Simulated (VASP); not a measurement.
# Mg (Pm-3m) in VASP: a series of runs

Runs on Mg. Level: PBE. Tasks: single point, relaxation of cell and atoms.

All numbers are computed with VASP 6.6.1; they aren't measurements. Logs are shortened: lines on timing, memory, paths and dates and some standing lists are left out, and cuts for length are marked.

### 1 The cell of the first run

The structure is cubic, space group Pm-3m (No. 221). Conventional cell: a = 2.554 Å, b = 2.554 Å, c = 2.554 Å, α = 90.00°, β = 90.00°, γ = 90.00°. Within 3.4 Å of Mg (site symmetry m-3m) lie 6 Mg at 2.55 Å.

This isn't the form of Mg at room conditions, which is hcp.

### 2 Single point, PBE

INCAR reads:

```
PREC = Accurate
ENCUT = 600
EDIFF = 1E-6
ISMEAR = -1
SIGMA = 0.05
LREAL = F
LASPH = T
NELM = 120
ALGO = Normal
ISIF = 2
LWAVE = F
LCHARG = F
GGA = PE
NBANDS = 7
GGA_COMPAT = F
```

KPOINTS reads:

```
regular mesh
0
Gamma
  15 15 15
```

POSCAR reads:

```
Mg
1.0
    2.5537362313      0.0000000000      0.0000000000
    0.0000000000      2.5537362313      0.0000000000
    0.0000000000      0.0000000000      2.5537362313
Mg
1
Direct
    0.0000000000      0.0000000000      0.0000000000
```

Potentials or basis: VASP PAW PBE potentials, release 64 (Mg).

Started as:

```sh
> cat potpaw_PBE.64/Mg/POTCAR > POTCAR
> mpirun -np 1 vasp_std > vasp.out
```

OUTCAR:

```text
PREC = Accurate
   ENCUT = 600
   EDIFF = 1E-6
   ISMEAR = -1
   LREAL = F
   LASPH = T
   NELM = 120
   ISIF = 2
   GGA = PE

 ion  position               nearest neighbor table
   1  0.000  0.000  0.000-

  LATTYP: Found a simple cubic cell.
 ALAT       =     2.5537362313

  Lattice vectors:

 A1 = (   2.5537362313,   0.0000000000,   0.0000000000)
 A2 = (   0.0000000000,   2.5537362313,   0.0000000000)
 A3 = (   0.0000000000,   0.0000000000,   2.5537362313)

Analysis of symmetry for initial positions (statically):
=====================================================================
 Subroutine PRICEL returns:
 Original cell was already a primitive cell.

 Routine SETGRP: Setting up the symmetry group for a
 simple cubic supercell.

 Subroutine GETGRP returns: Found 48 space group operations
 (whereof 48 operations were pure point group operations)
 out of a pool of 48 trial point group operations.

The static configuration has the point symmetry O_h .

Analysis of symmetry for dynamics (positions and initial velocities):
=====================================================================
 Subroutine PRICEL returns:
 Original cell was already a primitive cell.

 Routine SETGRP: Setting up the symmetry group for a
 simple cubic supercell.

 Subroutine GETGRP returns: Found 48 space group operations
 (whereof 48 operations were pure point group operations)
 out of a pool of 48 trial point group operations.

The dynamic configuration has the point symmetry O_h .

 Subroutine INISYM returns: Found 48 space group operations
 (whereof 48 operations are pure point group operations),
 and found     1 'primitive' translations

----------------------------------------------------------------------------------------

                                     Primitive cell

  volume of cell :      16.6544

  direct lattice vectors                    reciprocal lattice vectors
     2.553736231  0.000000000  0.000000000     0.391583120  0.000000000  0.000000000
     0.000000000  2.553736231  0.000000000     0.000000000  0.391583120  0.000000000
     0.000000000  0.000000000  2.553736231     0.000000000  0.000000000  0.391583120

  length of vectors
     2.553736231  2.553736231  2.553736231     0.391583120  0.391583120  0.391583120

  position of ions in fractional coordinates (direct lattice)
     0.000000000  0.000000000  0.000000000

  ion indices of the primitive-cell ions
   primitive index   ion index
                 1           1
[... 71 lines left out ...]
   NELM   =    120;   NELMIN=  2; NELMDL= -5     # of ELM steps
   EDIFF  = 0.1E-05   stopping-criterion for ELM
   LREAL  =      F    real-space projection
   EDIFFG = 0.1E-04   stopping-criterion for IOM
   NSW    =      0    number of steps for IOM
   IBRION =     -1    ionic relax: 0-MD 1-quasi-New 2-CG
   NFREE  =      0    steps in history (QN), initial steepest desc. (CG)
   ISIF   =      2    stress and relaxation
   ISYM   =      2    0-nonsym 1-usesym 2-fastsym
   POTIM  = 0.5000    time-step for ionic-motion
   TEBEG  =    0.0;   TEEND  =   0.0 temperature during run
   PSTRESS=    0.0 pullay stress
   NELECT =       2.0000    total number of electrons
   NUPDOWN=      -1.0000    fix difference up-down
   EMIN   =  10.00;   EMAX   =-10.00  energy-range for DOS
   EFERMI =   0.00;   METHOD = LEGACY
   ISMEAR =    -1;   SIGMA  =   0.05  broadening in eV -4-tet -1-fermi 0-gaus
   EFERMI_NEDOS =   21; number of points for ismear=-14 and -15
   IALGO  =     38    algorithm
   IMIX   =      4    mixing-type and parameters
     AMIX     =   0.40;   BMIX     =  1.00
     AMIX_MAG =   1.60;   BMIX_MAG =  1.00
  volume/ion in A,a.u.               =      16.65       112.39
  Fermi-wavevector in a.u.,A,eV,Ry     =   0.807685  1.526304  8.875834  0.652355
  Thomas-Fermi vector in A             =   1.916351
   LORBIT       =      0    0 simple, 1 ext, 2 COOP (PROOUT), +10 PAW based schemes
   GGA     = PE    functional components
   LHFCALC =     F    Hartree Fock is set to
   AEXX    =    0.0000 exact exchange contribution
   IVDW    =     0    specifies the selected vdW correction
   LEPSILON=     F    determine dielectric tensor
   LRPA    =     F    only Hartree local field effects (RPA)
 non-spin polarized calculation
  energy-cutoff  :      600.00
  volume of cell :       16.65
 maximum number of plane-waves:       587
   NGX = 11   NGY = 11   NGZ = 11

 number of electron       2.0000000 magnetization

 Free energy of the ion-electron system (eV)
  ---------------------------------------------------
  ext. energy  EPLUGINS =         0.00000000
  ---------------------------------------------------
  free energy    TOTEN  =        -0.44169121 eV

  energy without entropy =       -0.43844734  energy(sigma->0) =       -0.44006928

 E-fermi :   4.6136     XC(G=0):  -9.5334

 val. band max:        4.5276623846   @ k =   0.4000   0.1333   0.0000
 cond. band min:       4.6213307354   @ k =   0.4000   0.1333   0.0667
 fundamental gap:      0.0936683508
 Fermi energy:         4.6136497464

 k-point     1 :       0.0000    0.0000    0.0000
  band No.  band energies     occupation
      1      -3.8410      2.00000
      2      14.5540      0.00000
      3      14.5540      0.00000
      4      18.2153      0.00000
      5      18.2153      0.00000
      6      18.2153      0.00000
      7      24.9593      0.00000
[... 221 lines left out ...]
 k-point    24 :       0.3333    0.2000    0.0000
  band No.  band energies     occupation
      1      -0.4125      2.00000
      2       6.6949      0.00000
      3      12.2671      0.00000
      4      18.1347      0.00000
      5      20.6594      0.00000
      6      22.7256      0.00000
      7      26.4807      0.00000

 [... further k-points ...]

------------------------ aborting loop because EDIFF is reached ----------------------------------------

  FORCE on cell =-STRESS in cart. coord.  units (eV):
  Direction    XX          YY          ZZ          XY          YZ          ZX
  --------------------------------------------------------------------------------------
  -------------------------------------------------------------------------------------
  Total        3.1345871      3.1345871      3.1345871     -0.0000000      0.0000000      0.0000000
  in kB      301.5524152    301.5524152    301.5524152     -0.0000000      0.0000000      0.0000000
  external PRESSURE =     301.5524152 kB  Pullay stress =       0.0000000 kB

 VOLUME and BASIS-vectors are now :
 -----------------------------------------------------------------------------
  energy-cutoff  :      600.00
  volume of cell :       16.65
      direct lattice vectors                 reciprocal lattice vectors
     2.553736231  0.000000000  0.000000000     0.391583120  0.000000000  0.000000000
     0.000000000  2.553736231  0.000000000     0.000000000  0.391583120  0.000000000
     0.000000000  0.000000000  2.553736231     0.000000000  0.000000000  0.391583120

 POSITION                                       TOTAL-FORCE (eV/Angst)
 -----------------------------------------------------------------------------------
      0.00000      0.00000      0.00000         0.000000      0.000000      0.000000
 -----------------------------------------------------------------------------------
    total drift:                                0.000000      0.000000      0.000000

  FREE ENERGIE OF THE ION-ELECTRON SYSTEM (eV)
  ---------------------------------------------------
  free  energy   TOTEN  =        -0.4416912074 eV

  energy  without entropy=       -0.4384473445  energy(sigma->0) =       -0.44006928
```

OSZICAR:

```text
N       E                     dE             d eps       ncg     rms          rms(c)
DAV:   1     0.521269864504E+00    0.52127E+00   -0.91022E+02  1813   0.228E+02
DAV:   2    -0.465668003995E+00   -0.98694E+00   -0.95621E+00  2296   0.142E+01
DAV:   3    -0.468860655063E+00   -0.31927E-02   -0.31923E-02  2163   0.935E-01
DAV:   4    -0.468865254108E+00   -0.45990E-05   -0.45991E-05  2380   0.217E-02
DAV:   5    -0.468865264771E+00   -0.10663E-07   -0.10669E-07  2219   0.558E-04    0.632E-01
DAV:   6    -0.452788517534E+00    0.16077E-01   -0.10013E-03  2093   0.118E-01    0.399E-01
DAV:   7    -0.441707458525E+00    0.11081E-01   -0.38593E-03  2191   0.215E-01    0.192E-02
DAV:   8    -0.441691857047E+00    0.15601E-04   -0.29210E-05  2331   0.324E-02    0.540E-03
DAV:   9    -0.441691207395E+00    0.64965E-06   -0.12309E-06  2303   0.393E-03
   1 F= -.44169121E+00 E0= -.44006928E+00  d E =-.324386E-02
```

stdout:

```text
POSCAR found type information on POSCAR Mg
 POSCAR found :  1 types and       1 ions
 scaLAPACK will be used
 LDA part: xc-table for (Slater+PW92), standard interpolation
 POSCAR, INCAR and KPOINTS ok, starting setup
 FFT: planning ... GRIDC
 FFT: planning ... GRID_SOFT
 FFT: planning ... GRID
 WAVECAR not read
 entering main loop
```

Run time: 8 s. Hardware: 1 thread of Intel Xeon 8481C, shared host; peak memory 0.13 GiB.

What came out:

- Free energy: -0.4417 eV
- Pressure: 30.2 GPa
- Band gap on the k mesh: zero (bands 1 and 2 overlap by 7.18 eV)

Levels at points of the mesh, in eV from the Fermi level:
| k point | band 1 | band 2 | band 3 | band 4 | band 5 | band 6 |
| --- | --- | --- | --- | --- | --- | --- |
| (0.00, 0.00, 0.00) | -8.45 | 9.94 | 9.94 | 13.60 | 13.60 | 13.60 |

Caveat: the cell stands under pressure.

(Part 1 of 2 ends here.)

The gap in the log of VASP goes by the Fermi energy; the results here count the filled bands.